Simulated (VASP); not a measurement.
Wanted: the native input for a VASP 6.6.1 run.

```yaml
Task: single point
Functional: PBE
Potentials_or_basis: VASP PAW PBE potentials, release 64 (Ra_sv, Br, N)
Cutoff: 520 eV
k_mesh: 6 × 6 × 6
Occupations: gaussian, width 0.05 eV
Spin: no spin polarisation
Dipole_correction: no
Further_INCAR_settings: ALGO = Normal; EDIFF = 1e-06; NBANDS = 24
```

The structure of Ra2BrN lies in POSCAR:

```
Ra2BrN
1.0
    2.2310147019      1.2880769387      8.4989814036
   -2.2310147019      1.2880769387      8.4989814036
    0.0000000000     -2.5761538773      8.4989814036
Ra Br N
2 1 1
Direct
    0.2286592600      0.2286592600      0.2286592600
    0.7713407400      0.7713407400      0.7713407400
    0.0000000000      0.0000000000      0.0000000000
    0.5000000000      0.5000000000      0.5000000000
```

The input as run:

INCAR

```
SYSTEM = Ra2BrN
PREC     = Accurate       ! precision mode
ENCUT    = 520            ! plane-wave cutoff, eV
EDIFF    = 1E-6           ! SCF threshold, eV
ISMEAR   = 0              ! smearing method
SIGMA    = 0.05           ! smearing width, eV
LREAL    = .False.        ! projectors in reciprocal space
LASPH    = .True.         ! aspherical terms in the spheres
NELM     = 100            ! most SCF steps
ALGO     = Normal         ! electronic algorithm
ISIF     = 2              ! what is computed and relaxed
LWAVE    = .False.        ! write WAVECAR
LCHARG   = .True.         ! write CHGCAR
GGA      = PE             ! functional
LELF     = .True.         ! ELF
LVHAR    = .True.       
NBANDS   = 24             ! bands
```

KPOINTS

```
regular mesh
0
Gamma
  6 6 6
  0 0 0
```

Potentials or basis: VASP PAW PBE potentials, release 64 (Ra_sv, Br, N).

The run is started by

```console
$ cat potpaw_PBE.64/Ra_sv/POTCAR potpaw_PBE.64/Br/POTCAR potpaw_PBE.64/N/POTCAR > POTCAR
$ mpirun -np 1 vasp_std > vasp.out
```

It gave:

```
Pressure               : -3.1 GPa
Largest force          : 0.284 eV/Å
Band gap on the k mesh : 0.41 eV (least direct gap 0.89 eV)
```

Caveat: the cell stands under tension; spin-orbit coupling is left out, which moves the levels of the heavy elements.

Run time: 9.3 min on 1 thread of AMD EPYC 7R13 Processor (Zen 3), on a shared host, peak memory 0.74 GiB.
